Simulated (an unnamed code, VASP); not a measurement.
**Os: VASP beside the unnamed code**

The input INCAR:

```
  AGGAC = 1.0
  AGGAX = 1.0
  ALDAC = 0.0
  ALDAX = 1.0
  ALGO = Normal
  EDIFF = 1E-7
  ENCUT = 520
  GGA = B5
  ISIF = 2
  ISMEAR = -1
  LASPH = True
  LCHARG = False
  LREAL = False
  LWAVE = False
  NBANDS = 24
  NELM = 80
  PREC = Accurate
  SIGMA = 0.1
```

KPOINTS

```
k-points
0
Gamma
  15 15 4
```

The input POSCAR:

```
Os
1.0
    2.7836149247      0.0000000000      0.0000000000
   -1.3918074624      2.4106812392      0.0000000000
    0.0000000000      0.0000000000      8.9242160794
Os
4
Direct
    0.0000000000      1.0000000000      0.0000000000
    1.0000000000      1.0000000000      0.5000000000
    0.3333333333      0.6666666667      0.2500000000
    0.6666666667      0.3333333333      0.7500000000
```

Input for the unnamed code:

```yaml
crystal:
  lattice:
    - [2.7836149247, 0.0, 0.0]
    - [-1.3918074624, 2.4106812392, 0.0]
    - [0.0, 0.0, 8.9242160794]
  atoms:
    - { symbol: Os, position: [0.0, 1.0, 0.0] }
    - { symbol: Os, position: [1.0, 1.0, 0.5] }
    - { symbol: Os, position: [0.3333333333, 0.6666666667, 0.25] }
    - { symbol: Os, position: [0.6666666667, 0.3333333333, 0.75] }
hamiltonian:
  xc: blyp
  pseudopotentials:
    kind: paw
    paw:
      Os: "pseudopotentials/Os.paw"
basis:
  ecutwfc: 420
  fft_grid_basis: typed
kpoints:
  mp_grid: { grid: [15, 15, 4], shift: [0, 0, 0] }
magnetization:
  spin_polarized: false
scf:
  occupations: { method: fermi_dirac, width: 0.1 }
  lower_state_search: "off"
output:
  stress: true
  write_density: true
  write_potential: true
  elf: true
  volumetric_format: npy
```

Alike in both runs: task single point; functional BLYP; k mesh 15 × 15 × 4; occupations fermi-dirac, width 0.1 eV; no spin polarisation.

|  | VASP | unnamed code |
| --- | --- | --- |
| version | VASP 6.6.1 | unnamed code |
| potentials or method | VASP PAW PBE potentials, release 64 (Os) | plane waves (420 eV) with PAW, scalar-relativistic |
| plane-wave cutoff (eV) | 520 | 420 |
| valence electrons in the cell | 32 | 64 |

|  | VASP | unnamed code | unnamed code less VASP |
| --- | --- | --- | --- |
| pressure (GPa) | 2.4 | -0.1 | -2.57 |
| traceless stress, the component that is largest in VASP (GPa) | 1.00 | 0.93 | -0.076 |

VASP's potentials were made for PBE, not for BLYP. VASP's potentials hold 32 valence electrons a cell and the unnamed code's 64, so a difference there can come from the potentials and not from the codes.

Spin-orbit coupling is off throughout.

Cost of the runs:

- unnamed code: 4.3 s of wall time on 2 threads of an Arm Neoverse V2.

Each run was timed once on a host shared with other jobs, which can slow it. A time includes anything else that the run computed. The unnamed code was a development build.
